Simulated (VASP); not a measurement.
# Hf2C (R-3m) in VASP: a series of runs, part 2 of 2

VASP 6.6.1. Earlier steps stand in the parts before.

### Step 3. Relaxation of cell and atoms, PBE

This run uses another cell than the first one, of 15.37 Å³/atom.

The input, INCAR:

```
SYSTEM = Hf2C
ALGO = Normal ; EDIFF = 1E-6
EDIFFG = -0.05 ; ENCUT = 600
GGA = PE ; IBRION = 2
ISIF = 3 ; ISMEAR = 0
LASPH = .TRUE. ; LCHARG = .FALSE.
LREAL = .FALSE. ; LWAVE = .FALSE.
NELM = 100 ; NSW = 80
PREC = Accurate ; SIGMA = 0.1
```

The input, KPOINTS:

```
k-points
0
G
  9 9 9
  0 0 0
```

The input, POSCAR:

```
Hf2C
1.0
    1.6198304058      0.9352095208      5.0726187799
   -1.6198304058      0.9352095208      5.0726187799
    0.0000000000     -1.8704190416      5.0726187799
Hf C
2 1
Direct
    0.2452906731      0.2452906731      0.2452906731
    0.7547093269      0.7547093269      0.7547093269
    0.5000000000      0.5000000000      0.5000000000
```

Potentials or basis: VASP PAW PBE potentials, release 64 (Hf_pv, C).

The run is started by

```
cat potpaw_PBE.64/Hf_pv/POTCAR potpaw_PBE.64/C/POTCAR > POTCAR
mpirun -np 1 vasp_std > vasp.out
```

OUTCAR:

```text
SYSTEM = Hf2C
   EDIFF = 1E-6
   EDIFFG = -0.05
   ENCUT = 600
   GGA = PE
   IBRION = 2
   ISIF = 3
   ISMEAR = 0
   LASPH = .TRUE.
   LREAL = .FALSE.
   NELM = 100
   NSW = 80
   PREC = Accurate

 ion  position               nearest neighbor table
   1  0.245  0.245  0.245-   3 2.22   3 2.22   3 2.22   2 3.04   2 3.04   2 3.04   2 3.27   2 3.27
                             2 3.27
   2  0.755  0.755  0.755-   3 2.22   3 2.22   3 2.22   1 3.04   1 3.04   1 3.04   1 3.27   1 3.27
                             1 3.27
   3  0.500  0.500  0.500-   1 2.22   2 2.22   1 2.22   1 2.22   2 2.22   2 2.22

  LATTYP: Found a trigonal (rhomboedric) cell.
 ALAT       =     5.4064710003
 COS(alpha) =     0.8204682213

  Lattice vectors:

 A1 = (   1.6198304058,   0.9352095208,   5.0726187799)
 A2 = (  -1.6198304058,   0.9352095208,   5.0726187799)
 A3 = (   0.0000000000,  -1.8704190416,   5.0726187799)

Analysis of symmetry for initial positions (statically):
=====================================================================
 Subroutine PRICEL returns:
 Original cell was already a primitive cell.

 Routine SETGRP: Setting up the symmetry group for a
 trigonal (rhombohedral) supercell.

 Subroutine GETGRP returns: Found 12 space group operations
 (whereof 12 operations were pure point group operations)
 out of a pool of 12 trial point group operations.

The static configuration has the point symmetry D_3d.

Analysis of symmetry for dynamics (positions and initial velocities):
=====================================================================
 Subroutine PRICEL returns:
 Original cell was already a primitive cell.

 Routine SETGRP: Setting up the symmetry group for a
 trigonal (rhombohedral) supercell.

 Subroutine GETGRP returns: Found 12 space group operations
 (whereof 12 operations were pure point group operations)
 out of a pool of 12 trial point group operations.

The dynamic configuration has the point symmetry D_3d.

 Subroutine INISYM returns: Found 12 space group operations
 (whereof 12 operations are pure point group operations),
[... 131 lines left out ...]
 Gauss-broadening in eV      SIGMA  =   0.10
  energy-cutoff  :      600.00
  volume of cell :       46.11
 maximum number of plane-waves:      1574
 NGX is ok and might be reduce to    48
   NGX = 21   NGY = 21   NGZ = 21

--------------------------------------- Ionic step        1  -------------------------------------------

 number of electron      24.0000000 magnetization

 Free energy of the ion-electron system (eV)
  ---------------------------------------------------
  ext. energy  EPLUGINS =         0.00000000
  ---------------------------------------------------
  free energy    TOTEN  =       -30.93853994 eV

  energy without entropy =      -30.93099148  energy(sigma->0) =      -30.93476571

------------------------ aborting loop because EDIFF is reached ----------------------------------------

  FORCE on cell =-STRESS in cart. coord.  units (eV):
  Direction    XX          YY          ZZ          XY          YZ          ZX
  --------------------------------------------------------------------------------------
  -------------------------------------------------------------------------------------
  Total        3.5040771      3.5040771      4.8010892      0.0000000     -0.0000000     -0.0000000
  in kB      121.7649511    121.7649511    166.8354793      0.0000000     -0.0000000     -0.0000000
  external PRESSURE =     136.7884605 kB  Pullay stress =       0.0000000 kB
[... 209 lines left out ...]
--------------------------------------- Ionic step        7  -------------------------------------------

 number of electron      24.0000000 magnetization

 Free energy of the ion-electron system (eV)
  ---------------------------------------------------
  ext. energy  EPLUGINS =         0.00000000
  ---------------------------------------------------
  free energy    TOTEN  =       -31.07713192 eV

  energy without entropy =      -31.06914420  energy(sigma->0) =      -31.07313806

 E-fermi :   5.3000     XC(G=0): -11.6036

 val. band max:        5.2951877404   @ k =  -0.3333   0.3333   0.2222
 cond. band min:       5.3178139990   @ k =   0.4444   0.1111  -0.0000
 fundamental gap:      0.0226262586
 Fermi energy:         5.3000123247

 k-point     1 :       0.0000    0.0000    0.0000
  band No.  band energies     occupation
      1     -25.4458      2.00000
      2     -24.7913      2.00000
      3     -24.7913      2.00000
      4     -24.7187      2.00000
      5     -24.6981      2.00000
      6     -24.6981      2.00000
[... 433 lines left out ...]
      3     -24.9479      2.00000
      4     -24.9422      2.00000
      5     -24.7948      2.00000
      6     -24.7593      2.00000
[... 8 lines left out ...]
     15       8.9753      0.00000
     16      10.5944      0.00000

 [... further k-points ...]

------------------------ aborting loop because EDIFF is reached ----------------------------------------

  FORCE on cell =-STRESS in cart. coord.  units (eV):
  Direction    XX          YY          ZZ          XY          YZ          ZX
  --------------------------------------------------------------------------------------
  -------------------------------------------------------------------------------------
  Total        0.0940370      0.0940370      0.0167409      0.0000000      0.0000000     -0.0000000
  in kB        3.0689458      3.0689458      0.5463465      0.0000000      0.0000000     -0.0000000
  external PRESSURE =       2.2280794 kB  Pullay stress =       0.0000000 kB
[... 18 lines left out ...]
  FREE ENERGIE OF THE ION-ELECTRON SYSTEM (eV)
  ---------------------------------------------------
  free  energy   TOTEN  =       -31.0771319184 eV

  energy  without entropy=      -31.0691441981  energy(sigma->0) =      -31.07313806

 reached required accuracy - stopping structural energy minimisation
```

OSZICAR:

```text
N       E                     dE             d eps       ncg     rms          rms(c)
DAV:   1     0.830217434491E+02    0.83022E+02   -0.15234E+04  2736   0.163E+03
DAV:   2    -0.318431561303E+02   -0.11486E+03   -0.11364E+03  3424   0.325E+02
DAV:   3    -0.356356260299E+02   -0.37925E+01   -0.37201E+01  3840   0.445E+01
[... 60 lines left out ...]
DAV:   2    -0.310775638830E+02    0.14086E-02   -0.79424E-03  3616   0.617E-01    0.147E-01
DAV:   3    -0.310772271894E+02    0.33669E-03   -0.50985E-04  3784   0.162E-01    0.920E-02
DAV:   4    -0.310771359908E+02    0.91199E-04   -0.23619E-04  3744   0.112E-01    0.421E-02
DAV:   5    -0.310771327388E+02    0.32520E-05   -0.23046E-05  3464   0.331E-02    0.378E-02
DAV:   6    -0.310771319184E+02    0.82038E-06   -0.22610E-06  3224   0.940E-03
   7 F= -.31077132E+02 E0= -.31073138E+02  d E =-.525447E-02
```

It took 28 min on 1 thread of Intel Xeon 8259CL, shared host; peak memory 0.35 GiB.

What came out:

```yaml
Free_energy: -31.0771 eV
Relaxed_volume: 16.36 Å³/atom
Relaxed_cell: a = 5.588 Å, b = 5.588 Å, c = 5.588 Å, α = 34.18°, β = 34.18°, γ = 34.18°
Space_group_after_relaxing_to_0.1_Å: R-3m (No. 166)
Energy_gained_by_relaxing: 46.2 meV/atom
Ionic_steps: 7
Pressure_after_relaxing: 0.2 GPa
Largest_force_after_relaxing: 0.042 eV/Å
Band_gap_on_the_k_mesh: zero (bands 12 and 13 overlap by 1.28 eV)
```

Forces on the atoms (eV/Å):
```
Hf   0.000  0.000 -0.042
Hf   0.000  0.000  0.042
C    0.000  0.000  0.000
```

The path:
```
step  energy change (eV)  largest force (eV/Å)  pressure (GPa)  volume (Å³)
   1              0.0000                0.9598           13.68        46.11
   2              0.3377                1.6317          -18.37        55.42
   3             -0.1331                0.1970           -0.49        49.10
   4             -0.1334                0.1571            0.00        48.98
   5             -0.1333                0.1388            0.24        48.92
   6             -0.1380                0.0741            0.22        49.03
   7             -0.1386                0.0420            0.22        49.09
```

Final structure:
```cif
data_structure
_symmetry_space_group_name_H-M 'P 1'
_symmetry_Int_Tables_number 1
_cell_length_a 5.5877
_cell_length_b 5.5877
_cell_length_c 5.5877
_cell_angle_alpha 34.179
_cell_angle_beta 34.179
_cell_angle_gamma 34.179
_cell_volume 49.09
loop_
_atom_site_label
_atom_site_type_symbol
_atom_site_fract_x
_atom_site_fract_y
_atom_site_fract_z
_atom_site_occupancy
Hf1 Hf 0.24582 0.24582 0.24582 1
Hf2 Hf 0.75418 0.75418 0.75418 1
C1 C 0.50000 0.50000 0.50000 1
```

Caveat: spin-orbit coupling is left out, which moves the levels of the heavy elements; the relaxation stopped at a loose force limit of 0.05 eV/Å, so its end isn't a converged minimum.

The gap in the log of VASP goes by the Fermi energy; the results here count the filled bands.